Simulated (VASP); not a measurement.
# Ti (P6_3/mmc) in VASP: single point with PBEsol

Aim: the single point of Ti with PBEsol.

All numbers are computed with VASP 6.6.1; they aren't measurements. Logs are shortened: lines on timing, memory, paths and dates and some standing lists are left out, and cuts for length are marked.

**1. The cell of the first run**

Symmetry: P6_3/mmc, No. 194, hexagonal system. Conventional cell: a = 2.900 Å, b = 2.900 Å, c = 4.591 Å, α = 90.00°, β = 90.00°, γ = 120.00°. Ti (site symmetry -6m2) has 12 Ti at 2.84 to 2.90 Å within 3.7 Å.

**2. Single point, PBEsol**

Input file INCAR:

```
SYSTEM = Ti
PREC = Accurate ; ENCUT = 500
EDIFF = 1E-6 ; ISMEAR = 0
SIGMA = 0.1 ; LREAL = .False.
LASPH = .True. ; NELM = 120
ALGO = Normal ; ISIF = 2
LWAVE = .False. ; LCHARG = .False.
GGA = PS ; NBANDS = 19
GGA_COMPAT = .False.
```

Input file KPOINTS:

```
Automatic mesh
0
Gamma
  18 18 10
  0 0 0
```

Input file POSCAR:

```
Ti
1.0
    2.9000872752      0.0000000000      0.0000000000
   -1.4500436376      2.5115492536      0.0000000000
    0.0000000000      0.0000000000      4.5905551875
Ti
2
Direct
    0.3333333333      0.6666666667      0.2500000000
    0.6666666667      0.3333333333      0.7500000000
```

Potentials or basis: VASP PAW PBE potentials, release 64 (Ti_sv).

On the command line:

```sh
$ cat potpaw_PBE.64/Ti_sv/POTCAR > POTCAR
$ mpirun -np 1 vasp_std > vasp.out
```

OUTCAR:

```text
SYSTEM = Ti
   PREC = Accurate
   ENCUT = 500
   EDIFF = 1E-6
   ISMEAR = 0
   LREAL = .False.
   LASPH = .True.
   NELM = 120
   ISIF = 2
   GGA = PS

 ion  position               nearest neighbor table
   1  0.333  0.667  0.250-   2 2.84   2 2.84   2 2.84   2 2.84   2 2.84   2 2.84
   2  0.667  0.333  0.750-   1 2.84   1 2.84   1 2.84   1 2.84   1 2.84   1 2.84

  LATTYP: Found a hexagonal cell.
 ALAT       =     2.9000872752
 C/A-ratio  =     1.5829024274

  Lattice vectors:

 A1 = (   2.9000872752,   0.0000000000,   0.0000000000)
 A2 = (  -1.4500436376,   2.5115492536,   0.0000000000)
 A3 = (   0.0000000000,   0.0000000000,   4.5905551875)

Analysis of symmetry for initial positions (statically):
=====================================================================
 Subroutine PRICEL returns:
 Original cell was already a primitive cell.

 Routine SETGRP: Setting up the symmetry group for a
 hexagonal supercell.

 Subroutine GETGRP returns: Found 24 space group operations
 (whereof 12 operations were pure point group operations)
 out of a pool of 24 trial point group operations.

The static configuration has the point symmetry D_3d.
 The point group associated with its full space group is D_6h.

Analysis of symmetry for dynamics (positions and initial velocities):
=====================================================================
 Subroutine PRICEL returns:
 Original cell was already a primitive cell.

 Routine SETGRP: Setting up the symmetry group for a
 hexagonal supercell.

 Subroutine GETGRP returns: Found 24 space group operations
 (whereof 12 operations were pure point group operations)
 out of a pool of 24 trial point group operations.

The dynamic configuration has the point symmetry D_3d.
 The point group associated with its full space group is D_6h.

 Subroutine INISYM returns: Found 24 space group operations
 (whereof 12 operations are pure point group operations),
 and found     1 'primitive' translations

----------------------------------------------------------------------------------------

                                     Primitive cell

  volume of cell :      33.4363

  direct lattice vectors                    reciprocal lattice vectors
     2.900087275  0.000000000  0.000000000     0.344817209  0.199080308  0.000000000
    -1.450043638  2.511549254  0.000000000     0.000000000  0.398160617  0.000000000
     0.000000000  0.000000000  4.590555187     0.000000000  0.000000000  0.217838575

  length of vectors
     2.900087275  2.900087275  4.590555187     0.398160617  0.398160617  0.217838575

  position of ions in fractional coordinates (direct lattice)
     0.333333333  0.666666667  0.250000000
     0.666666667  0.333333333  0.750000000

  ion indices of the primitive-cell ions
   primitive index   ion index
                 1           1
                 2           2

----------------------------------------------------------------------------------------

 KPOINTS: Automatic mesh

Automatic generation of k-mesh.
 Grid dimensions read from file:
 generate k-points for:   18   18   10

 Generating k-lattice:

  Cartesian coordinates                     Fractional coordinates (reciprocal lattice)
     0.019156512  0.011060017  0.000000000     0.055555556 -0.000000000  0.000000000
     0.000000000  0.022120034  0.000000000     0.000000000  0.055555556  0.000000000
     0.000000000  0.000000000  0.021783857     0.000000000  0.000000000  0.100000000

  Length of vectors
     0.022120034  0.022120034  0.021783857

  Shift w.r.t. Gamma in fractional coordinates (k-lattice)
     0.000000000  0.000000000  0.000000000

 Subroutine IBZKPT returns following result:
 ===========================================

 Found    222 irreducible k-points:

 Following reciprocal coordinates:
            Coordinates               Weight
  0.000000  0.000000  0.000000      1.000000
  0.055556  0.000000  0.000000      6.000000
  0.111111  0.000000  0.000000      6.000000
  0.166667  0.000000  0.000000      6.000000
  0.222222  0.000000  0.000000      6.000000
  0.277778  0.000000  0.000000      6.000000
[... 16 lines left out ...]
  0.333333  0.111111  0.000000     12.000000
  0.388889  0.111111  0.000000     12.000000
 [... further k-points ...]
   k-points           NKPTS =    222   k-points in BZ     NKDIM =    222   number of bands    NBANDS=     19
   number of dos      NEDOS =    301   number of ions     NIONS =      2
   total plane-waves  NPLWV =  20736
   dimension x,y,z NGX =    24 NGY =   24 NGZ =   36
   dimension x,y,z NGXF=    48 NGYF=   48 NGZF=   72
   ions per type =               2
   NGX,Y,Z   is equivalent  to a cutoff of  13.76, 13.76, 13.04 a.u.
   NGXF,Y,Z  is equivalent  to a cutoff of  27.52, 27.52, 26.07 a.u.
 SYSTEM =  Ti
   PREC   = accura    normal or accurate (medium, high low for compatibility)
   ISTART =      0    job   : 0-new  1-cont  2-samecut
   ICHARG =      2    charge: 1-file 2-atom 10-const
   ISPIN  =      1    spin polarized calculation?
   LNONCOLLINEAR =      F non collinear calculations
   LSORBIT =      F    spin-orbit coupling
   LASPH  =      T    aspherical Exc in radial PAW
   ENCUT  =  500.0 eV  36.75 Ry    6.06 a.u.   5.29  5.29  8.37*2*pi/ulx,y,z
   NELM   =    120;   NELMIN=  2; NELMDL= -5     # of ELM steps
   EDIFF  = 0.1E-05   stopping-criterion for ELM
   LREAL  =      F    real-space projection
   EDIFFG = 0.1E-04   stopping-criterion for IOM
   NSW    =      0    number of steps for IOM
   IBRION =     -1    ionic relax: 0-MD 1-quasi-New 2-CG
   NFREE  =      0    steps in history (QN), initial steepest desc. (CG)
   ISIF   =      2    stress and relaxation
   ISYM   =      2    0-nonsym 1-usesym 2-fastsym
   POTIM  = 0.5000    time-step for ionic-motion
   TEBEG  =    0.0;   TEEND  =   0.0 temperature during run
   PSTRESS=    0.0 pullay stress
   NELECT =      24.0000    total number of electrons
   NUPDOWN=      -1.0000    fix difference up-down
   EMIN   =  10.00;   EMAX   =-10.00  energy-range for DOS
   EFERMI =   0.00;   METHOD = LEGACY
   ISMEAR =     0;   SIGMA  =   0.10  broadening in eV -4-tet -1-fermi 0-gaus
   EFERMI_NEDOS =   21; number of points for ismear=-14 and -15
   IALGO  =     38    algorithm
   IMIX   =      4    mixing-type and parameters
     AMIX     =   0.40;   BMIX     =  1.00
     AMIX_MAG =   1.60;   BMIX_MAG =  1.00
  volume/ion in A,a.u.               =      16.72       112.82
  Fermi-wavevector in a.u.,A,eV,Ry     =   1.465793  2.769947 29.232778  2.148549
  Thomas-Fermi vector in A             =   2.581607
   LORBIT       =      0    0 simple, 1 ext, 2 COOP (PROOUT), +10 PAW based schemes
   GGA     = PS    functional components
   LHFCALC =     F    Hartree Fock is set to
   AEXX    =    0.0000 exact exchange contribution
   IVDW    =     0    specifies the selected vdW correction
   LEPSILON=     F    determine dielectric tensor
   LRPA    =     F    only Hartree local field effects (RPA)
 non-spin polarized calculation
 Gauss-broadening in eV      SIGMA  =   0.10
  energy-cutoff  :      500.00
  volume of cell :       33.44
 maximum number of plane-waves:       868
 NGX is ok and might be reduce to    24

 number of electron      23.9999999 magnetization

 Free energy of the ion-electron system (eV)
  ---------------------------------------------------
  ext. energy  EPLUGINS =         0.00000000
  ---------------------------------------------------
  free energy    TOTEN  =       -16.68380869 eV

  energy without entropy =      -16.67462596  energy(sigma->0) =      -16.67921732

 E-fermi :   8.6245     XC(G=0): -11.8190

 val. band max:        8.6117128075   @ k =   0.0000   0.0000   0.4000
 cond. band min:       8.6305142396   @ k =   0.2778   0.2778   0.4000
 fundamental gap:      0.0188014321
 Fermi energy:         8.6244717318

 k-point     1 :       0.0000    0.0000    0.0000
  band No.  band energies     occupation
      1     -47.9501      2.00000
      2     -47.7869      2.00000
      3     -24.6896      2.00000
      4     -23.9561      2.00000
      5     -23.9561      2.00000
      6     -23.8760      2.00000
[... 11 lines left out ...]
     18      10.2979      0.00000
     19      11.9233      0.00000

 k-point     2 :       0.0556    0.0000    0.0000
  band No.  band energies     occupation
      1     -47.9465      2.00000
      2     -47.7855      2.00000
      3     -24.6818      2.00000
      4     -23.9723      2.00000
      5     -23.9616      2.00000
      6     -23.8793      2.00000
[... 11 lines left out ...]
     18      10.2454      0.00000
     19      11.9522      0.00000

 k-point     3 :       0.1111    0.0000    0.0000
  band No.  band energies     occupation
      1     -47.9359      2.00000
      2     -47.7814      2.00000
      3     -24.6588      2.00000
      4     -24.0188      2.00000
      5     -23.9769      2.00000
      6     -23.9061      2.00000
[... 11 lines left out ...]
     18      10.1658      0.00000
     19      12.0248      0.00000

 k-point     4 :       0.1667    0.0000    0.0000
  band No.  band energies     occupation
      1     -47.9194      2.00000
      2     -47.7755      2.00000
      3     -24.6222      2.00000
      4     -24.0905      2.00000
      5     -23.9997      2.00000
      6     -23.9782      2.00000
[... 407 lines left out ...]
     18      12.0397      0.00000
     19      12.2451      0.00000

 k-point    23 :       0.3333    0.1111    0.0000
  band No.  band energies     occupation
      1     -47.8253      2.00000
      2     -47.7560      2.00000
      3     -24.4215      2.00000
      4     -24.3846      2.00000
      5     -24.3005      2.00000
      6     -24.1251      2.00000
[... 11 lines left out ...]
     18      12.2675      0.00000
     19      12.5531      0.00000

 k-point    24 :       0.3889    0.1111    0.0000
  band No.  band energies     occupation
      1     -47.8104      2.00000
      2     -47.7569      2.00000
      3     -24.4658      2.00000
      4     -24.3388      2.00000
      5     -24.3297      2.00000
      6     -24.1464      2.00000
[... 11 lines left out ...]
     18      12.2799      0.00000
     19      13.0696      0.00000

 [... further k-points ...]

------------------------ aborting loop because EDIFF is reached ----------------------------------------

  FORCE on cell =-STRESS in cart. coord.  units (eV):
  Direction    XX          YY          ZZ          XY          YZ          ZX
  --------------------------------------------------------------------------------------
  -------------------------------------------------------------------------------------
  Total       -0.0496767     -0.0496767     -0.0551029      0.0000000     -0.0000000      0.0000000
  in kB       -2.3803749     -2.3803749     -2.6403832      0.0000000     -0.0000000      0.0000000
  external PRESSURE =      -2.4670443 kB  Pullay stress =       0.0000000 kB

 VOLUME and BASIS-vectors are now :
 -----------------------------------------------------------------------------
  energy-cutoff  :      500.00
  volume of cell :       33.44
      direct lattice vectors                 reciprocal lattice vectors
     2.900087275  0.000000000  0.000000000     0.344817209  0.199080308  0.000000000
    -1.450043638  2.511549254  0.000000000     0.000000000  0.398160617  0.000000000
     0.000000000  0.000000000  4.590555187     0.000000000  0.000000000  0.217838575

 POSITION                                       TOTAL-FORCE (eV/Angst)
 -----------------------------------------------------------------------------------
     -0.00000      1.67437      1.14764        -0.000000      0.000000      0.000000
      1.45004      0.83718      3.44292         0.000000     -0.000000      0.000000
 -----------------------------------------------------------------------------------
    total drift:                                0.000000     -0.000000      0.000000

  FREE ENERGIE OF THE ION-ELECTRON SYSTEM (eV)
  ---------------------------------------------------
  free  energy   TOTEN  =       -16.6838086904 eV

  energy  without entropy=      -16.6746259568  energy(sigma->0) =      -16.67921732
```

It took 2.1 min on 1 thread of Intel Xeon 8481C, shared host; peak memory 0.23 GiB.

Results:

```yaml
Free_energy: -16.6838 eV
Pressure: -0.2 GPa
Band_gap_on_the_k_mesh: zero (bands 12 and 13 overlap by 1.11 eV)
```

Levels at points of the mesh, in eV from the Fermi level:
```csv
k point,band 9,band 10,band 11,band 12,band 13,band 14,band 15,band 16
"(0.00, 0.00, 0.00)",-6.31,-2.80,0.78,0.78,0.89,0.91,1.31,1.31
"(0.50, 0.00, 0.00)",-2.41,-2.29,-1.96,-0.59,0.46,0.65,1.23,3.51
"(0.00, 0.00, 0.50)",-4.40,-4.40,0.08,0.08,0.68,0.68,0.68,0.68
"(0.50, 0.00, 0.50)",-2.66,-2.66,-0.87,-0.87,1.43,1.43,1.79,1.79
```

Caveat: the PAW data sets were made with another functional, which shifts forces and pressure a little.
